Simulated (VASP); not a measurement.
The system is BaTiO3.

```
Ba Ti O
1.0
     2.86307    1.65299    2.35630
    -2.86307    1.65299    2.35630
     0.00000   -3.30599    2.35630
Ba Ti O
1 1 3
Direct
  0.00495 0.00495 0.00495
  0.51919 0.51919 0.51919
  0.48839 0.48839 0.97777
  0.48839 0.97777 0.48839
  0.97777 0.48839 0.48839
```

Program: VASP 6.6.1. Alike in all runs: task single point; potentials or basis VASP PAW PBE potentials, release 64 (Ba_sv, Ti_sv, O); cell as given; k mesh 6 × 6 × 6; cutoff (eV) 520; smearing gaussian 0.02 eV.

**Question.** Order these runs on this cell by their pressure, lowest first.
A. level PBEsol; spin off
B. level PBE+U; spin collinear; U Ti d U = 4.0 eV
C. level r2SCAN; spin collinear

**Answer.** A (-4.2 GPa), C (-1.4 GPa), B (4.9 GPa).

Caveats: the PAW data sets were made with another functional, which shifts forces and pressure a little (at least some runs); the cell stands under tension (at least some runs); the cell stands under pressure (at least some runs).

Wall-clock times with 5 atoms in the input: PBEsol single point, 25 s; PBE+U single point, 56 s; r2SCAN single point, 3.3 min. They ran on one MPI rank of Intel Xeon 6975P-C (Granite Rapids). This isn't a like-for-like benchmark. The hosts were shared with other jobs, which can slow a run.
